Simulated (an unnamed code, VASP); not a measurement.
## Ga2O3: VASP beside the unnamed code

Contents of INCAR:

```
PREC = Accurate
ENCUT = 600
EDIFF = 1E-6
ISMEAR = 0
SIGMA = 0.1
LREAL = False
LASPH = True
NELM = 120
ALGO = Normal
ISIF = 2
LWAVE = False
LCHARG = False
GGA = PE
NBANDS = 55
GGA_COMPAT = False
```

File KPOINTS:

```
Automatic mesh
0
Gamma
  6 6 6
```

POSCAR

```
Ga2O3
1.0
    2.4912500000      1.4383240000      4.4776700000
   -2.4912500000      1.4383240000      4.4776700000
    0.0000000000     -2.8766470000      4.4776700000
Ga O
4 6
Direct
    0.3554000000      0.3554000000      0.3554000000
    0.1446000000      0.1446000000      0.1446000000
    0.6446000000      0.6446000000      0.6446000000
    0.8554000000      0.8554000000      0.8554000000
    0.5549000000      0.9451000000      0.2500000000
    0.2500000000      0.5549000000      0.9451000000
    0.9451000000      0.2500000000      0.5549000000
    0.4451000000      0.0549000000      0.7500000000
    0.7500000000      0.4451000000      0.0549000000
    0.0549000000      0.7500000000      0.4451000000
```

Input for the unnamed code:

```yaml
crystal:
  lattice:
    - [2.49125, 1.438324, 4.47767]
    - [-2.49125, 1.438324, 4.47767]
    - [0.0, -2.876647, 4.47767]
  atoms:
    - { symbol: Ga, position: [0.3554, 0.3554, 0.3554] }
    - { symbol: Ga, position: [0.1446, 0.1446, 0.1446] }
    - { symbol: Ga, position: [0.6446, 0.6446, 0.6446] }
    - { symbol: Ga, position: [0.8554, 0.8554, 0.8554] }
    - { symbol: O, position: [0.5549, 0.9451, 0.25] }
    - { symbol: O, position: [0.25, 0.5549, 0.9451] }
    - { symbol: O, position: [0.9451, 0.25, 0.5549] }
    - { symbol: O, position: [0.4451, 0.0549, 0.75] }
    - { symbol: O, position: [0.75, 0.4451, 0.0549] }
    - { symbol: O, position: [0.0549, 0.75, 0.4451] }
basis:
  ecutwfc: 420
kpoints:
  mp_grid: { grid: [6, 6, 6] }
hamiltonian:
  xc: pbe
scf:
  occupations: { method: gaussian, width: 0.1 }
output:
  forces: true
  stress: true
  eigenvalues: true
```

Alike in both runs: task single point; functional PBE; k mesh 6 × 6 × 6; occupations gaussian, width 0.1 eV; no spin polarisation.

|  | VASP | unnamed code |
| --- | --- | --- |
| version | VASP 6.6.1 | unnamed code |
| potentials or method | VASP PAW PBE potentials, release 64 (Ga_d, O) | scalar-relativistic, plane waves, PAW |
| plane-wave cutoff (eV) | 600 | 420 |
| valence electrons in the cell | 88 | 88 |

```csv
,VASP,unnamed code,unnamed code less VASP
gap on the k mesh at the Fermi level (eV),2.86,2.87,+0.007
least direct gap on the mesh (eV),3.12,3.12,+0.006
pressure (GPa),10.5,9.8,-0.76
"traceless stress, the component that is largest in VASP (GPa)",-0.85,-0.78,+0.070
rms of the force components (eV/Å),0.062,0.062,+0.0007
```

Atom by atom the forces differ by 0.007 eV/Å (rms over components). The functional is the same, so the differences come from potentials, cutoffs and numerics.

Cost of the runs:

- unnamed code: 5 s of wall time on 1 thread of an Intel Xeon 6975P-C (Granite Rapids), started by `dft run input.yaml --threads 1 --pin off --max-ram 2560MiB --backend cpu --events-out ev --progress --plain --runs-dir out`.

Each run was timed once on a host shared with other jobs, which can slow it. A time includes anything else that the run computed. The unnamed code was a development build.
